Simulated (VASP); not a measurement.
# MgSe (F-43m) in VASP: G0W0 quasiparticle levels with PBE

Aim: the G0W0 quasiparticle levels of MgSe with PBE.

All numbers are computed with VASP 6.6.1; they aren't measurements. Logs are shortened: lines on timing, memory, paths and dates and some standing lists are left out, and cuts for length are marked.

### 1 The cell of the first run

Symmetry: F-43m, No. 216, cubic system. Conventional cell: a = 5.947 Å, b = 5.947 Å, c = 5.947 Å, α = 90.00°, β = 90.00°, γ = 90.00°. Mg (site symmetry -43m) has 4 Se at 2.58 Å within 3.4 Å. Se (site symmetry -43m) has 4 Mg at 2.58 Å within 3.4 Å.

### 2 G0W0 quasiparticle levels, PBE

Input file POSCAR:

```
MgSe
1.0
    0.0000000000      2.9735414851      2.9735414851
    2.9735414851      0.0000000000      2.9735414851
    2.9735414851      2.9735414851      0.0000000000
Mg Se
1 1
Direct
    0.0000000000      0.0000000000      0.0000000000
    0.2500000000      0.2500000000      0.2500000000
```

Input file INCAR.step1:

```
PREC = Accurate
ENCUT = 500
EDIFF = 1E-8
ISMEAR = 0
SIGMA = 0.01
LREAL = False
LASPH = True
NELM = 80
ALGO = Normal
LWAVE = True
LCHARG = False
GGA = PE
```

Input file INCAR.step2:

```
PREC = Accurate
ENCUT = 500
EDIFF = 1E-8
ISMEAR = 0
SIGMA = 0.01
LREAL = False
LASPH = True
NELM = 1
ALGO = Exact
LWAVE = True
LCHARG = False
GGA = PE
NBANDS = 34
LOPTICS = True
ISTART = 1
```

Input file INCAR.step3:

```
PREC = Accurate
ENCUT = 500
EDIFF = 1E-8
ISMEAR = 0
SIGMA = 0.01
LREAL = False
LASPH = True
ALGO = EVGW0
LWAVE = False
LCHARG = False
GGA = PE
NELMGW = 1
NBANDS = 34
ENCUTGW = 100.0
NOMEGA = 48
PRECFOCK = Fast
ISTART = 1
NBANDSGW = 12
```

Input file KPOINTS:

```
regular mesh
0
Gamma
  4 4 4
```

Potentials or basis: VASP PAW PBE potentials, release 64 (Mg_GW, Se_GW).

Launch:

```bash
$ cat potpaw_PBE.64/Mg_GW/POTCAR potpaw_PBE.64/Se_GW/POTCAR > POTCAR
$ cp INCAR.step1 INCAR
$ mpirun -np 1 vasp_std > vasp.out
$ cp INCAR.step2 INCAR
$ mpirun -np 1 vasp_std > vasp.out
$ cp INCAR.step3 INCAR
$ mpirun -np 1 vasp_std > vasp.out
```

OUTCAR:

```text
PREC = Accurate
   ENCUT = 500
   EDIFF = 1E-8
   ISMEAR = 0
   LREAL = False
   LASPH = True
   GGA = PE
   NELMGW = 1
   ENCUTGW = 100.0
   PRECFOCK = Fast
   ISTART = 1

 ion  position               nearest neighbor table
   1  0.000  0.000  0.000-   2 2.58   2 2.58   2 2.58   2 2.58
   2  0.250  0.250  0.250-   1 2.58   1 2.58   1 2.58   1 2.58

  LATTYP: Found a face centered cubic cell.
 ALAT       =     5.9470829702

  Lattice vectors:

 A1 = (   0.0000000000,   2.9735414851,   2.9735414851)
 A2 = (   2.9735414851,   0.0000000000,   2.9735414851)
 A3 = (   2.9735414851,   2.9735414851,   0.0000000000)

Analysis of symmetry for initial positions (statically):
=====================================================================
 Subroutine PRICEL returns:
 Original cell was already a primitive cell.

 Routine SETGRP: Setting up the symmetry group for a
 face centered cubic supercell.

 Subroutine GETGRP returns: Found 24 space group operations
 (whereof 24 operations were pure point group operations)
 out of a pool of 48 trial point group operations.

The static configuration has the point symmetry T_d .

Analysis of symmetry for dynamics (positions and initial velocities):
=====================================================================
 Subroutine PRICEL returns:
 Original cell was already a primitive cell.

 Routine SETGRP: Setting up the symmetry group for a
 face centered cubic supercell.

 Subroutine GETGRP returns: Found 24 space group operations
 (whereof 24 operations were pure point group operations)
 out of a pool of 48 trial point group operations.

The dynamic configuration has the point symmetry T_d .

 Subroutine INISYM returns: Found 24 space group operations
 (whereof 24 operations are pure point group operations),
 and found     1 'primitive' translations

----------------------------------------------------------------------------------------

                                     Primitive cell

  volume of cell :      52.5838

[... 70 lines left out ...]
   NELM   =     60;   NELMIN=  2; NELMDL=  0     # of ELM steps
   EDIFF  = 0.1E-07   stopping-criterion for ELM
   LREAL  =      F    real-space projection
   EDIFFG = 0.1E-06   stopping-criterion for IOM
   NSW    =      0    number of steps for IOM
   IBRION =     -1    ionic relax: 0-MD 1-quasi-New 2-CG
   NFREE  =      0    steps in history (QN), initial steepest desc. (CG)
   ISIF   =      0    stress and relaxation
   ISYM   =      3    0-nonsym 1-usesym 2-fastsym
   POTIM  = 0.5000    time-step for ionic-motion
   TEBEG  =    0.0;   TEEND  =   0.0 temperature during run
   PSTRESS=    0.0 pullay stress
   NELECT =       8.0000    total number of electrons
   NUPDOWN=      -1.0000    fix difference up-down
   EMIN   =  10.00;   EMAX   =-10.00  energy-range for DOS
   EFERMI =   0.00;   METHOD = LEGACY
   ISMEAR =     0;   SIGMA  =   0.01  broadening in eV -4-tet -1-fermi 0-gaus
   EFERMI_NEDOS =   21; number of points for ismear=-14 and -15
   IALGO  =     38    algorithm
   IMIX   =      4    mixing-type and parameters
     AMIX     =   0.40;   BMIX     =  1.00
     AMIX_MAG =   1.60;   BMIX_MAG =  1.00
  volume/ion in A,a.u.               =      26.29       177.43
  Fermi-wavevector in a.u.,A,eV,Ry     =   0.873952  1.651529 10.392018  0.763792
  Thomas-Fermi vector in A             =   1.993415
   LORBIT       =      0    0 simple, 1 ext, 2 COOP (PROOUT), +10 PAW based schemes
   GGA     = PE    functional components
   LHFCALC =     T    Hartree Fock is set to
   PRECFOCK=fast      Normal, Fast or Accurate (Low or Medium for compatibility)
   ENCUT4O =  -1.0   cutoff for four orbital integrals eV
   NKREDX  =     1    reduce k-point grid by
   NKREDY  =     1    reduce k-point grid by
   NKREDZ  =     1    reduce k-point grid by
   AEXX    =    1.0000 exact exchange contribution
   HFSCREEN=    0.0000 screening length (either q_TF or 0.3 A-1)
   HFSCREENC=   0.0000 screening length for correlation (either q_TF or 0.3 A-1)
   ENCUTFOCK=  -1.0 apply spherical cutoff to Coloumb kernel
   IVDW    =     0    specifies the selected vdW correction
   LEPSILON=     F    determine dielectric tensor
   LRPA    =     F    only Hartree local field effects (RPA)
   LRPAFORCE           =     F    calculate RPA forces
   ENCUTGW             = 100.0    cutoff for response function in eV
   ENCUTGWSOFT         =  80.0    soft cutoff for Coulomb kernel in GW response function in eV
   ENCUTLF             =  -1.0    cutoff for local field effects
   NELMGW              =     1    number of iterations in solving QP/BSE equation
   NELMHF              =     1    number of iterations in the inner HF iteration
   NKREDLFX            =     1    NKREDLFY  =   1   NKREDLFZ  =   1
 non-spin polarized calculation
 Gauss-broadening in eV      SIGMA  =   0.01
  energy-cutoff  :      500.00
  volume of cell :       52.58
 maximum number of plane-waves:      1363
 NGX is ok and might be reduce to    32
  NGX = 18; NGY = 18; NGZ = 18
   NGX = 15   NGY = 15   NGZ = 15
 maximum number of plane-waves:       125
 NGX is ok and might be reduce to    14

 QP shifts <psi_nk| G(iteration)W_0 |psi_nk>: iteration 1
 for sc-GW calculations column KS-energies equals QP-energies in previous step
 and V_xc(KS)=  KS-energies - (<T + V_ion + V_H > + <T+V_H+V_ion>^1  + <V_x>^1)

 k-point   1 :       0.0000    0.0000    0.0000
  band No.  KS-energies  QP-energies   sigma(KS)   V_xc(KS)     V^pw_x(r,r')   Z            occupation Imag(sigma)

      1     -10.9169     -11.3843     -12.9410     -12.2586     -19.7049       0.6849       2.0000       1.3533
      2       0.6834       0.0858     -12.6022     -11.8357     -14.7507       0.7795       2.0000       0.0878
      3       0.6834       0.0858     -12.6022     -11.8357     -14.7507       0.7795       2.0000       0.0878
      4       0.6834       0.0858     -12.6022     -11.8357     -14.7507       0.7795       2.0000       0.0878
      5       3.3073       4.0190      -7.0766      -7.9741      -4.1499       0.7930       0.0000      -0.0648
      6       7.7838       8.6424      -6.9835      -8.0936      -3.4611       0.7734       0.0000      -0.0971
      7       7.7838       8.6424      -6.9835      -8.0936      -3.4611       0.7734       0.0000      -0.0971
      8       7.7838       8.6424      -6.9835      -8.0936      -3.4611       0.7734       0.0000      -0.0971
      9      10.9608      11.9176      -7.2225      -8.4692      -3.3770       0.7675       0.0000      -0.1638
     10      10.9608      11.9176      -7.2225      -8.4692      -3.3770       0.7675       0.0000      -0.1638
     11      12.3315      12.8363      -5.9882      -6.6602      -1.5273       0.7512       0.0000      -0.2948
     12      13.2068      13.5929      -6.1084      -6.6186      -1.5475       0.7568       0.0000      -0.4661
[... 100 lines left out ...]
      1     -10.1705     -10.4378     -13.3216     -12.9292     -19.9873       0.6812       2.0000       1.2080
      2      -1.7981      -2.6264     -11.3119     -10.1833     -13.9506       0.7339       2.0000       0.1332
      3      -1.1925      -2.0412     -11.4926     -10.3538     -13.9584       0.7453       2.0000       0.1173
      4      -0.7128      -1.4986     -11.5270     -10.4802     -13.8062       0.7507       2.0000       0.1034
      5       5.8821       6.4404      -6.9934      -7.7057      -3.8223       0.7838       0.0000      -0.0837
      6       7.7977       8.9029      -7.9795      -9.4254      -4.4968       0.7644       0.0000      -0.1051
      7       8.2029       8.9423      -6.6614      -7.6279      -2.8400       0.7650       0.0000      -0.1238
      8       8.3856       9.0883      -7.0521      -7.9554      -3.5929       0.7779       0.0000      -0.1017
      9      12.1693      12.9484      -7.3428      -8.4237      -2.6489       0.7208       0.0000      -0.3646
     10      13.5106      14.1829      -7.1686      -8.0704      -2.5458       0.7455       0.0000      -0.4469
     11      14.1506      15.3746      -8.2032      -9.8243      -3.8171       0.7550       0.0000      -0.4181
     12      14.8421      16.0307      -7.7097      -9.2455      -3.2625       0.7739       0.0000      -0.5332
```

Wall time 1.8 min (1 thread of Intel Xeon 8259CL, shared host); peak memory 0.56 GiB.

What came out:

```
Quasiparticle gap                                   : 3.93 eV
Least direct quasiparticle gap                      : 3.93 eV
Band gap of the starting levels on the mesh         : 2.62 eV
Least direct gap of the starting levels on the mesh : 2.62 eV
```

Caveat: the k points lie up to 0.46 Å⁻¹ apart; bands, screening cutoff and mesh are small and nothing is extrapolated, so the quasiparticle values aren't converged.
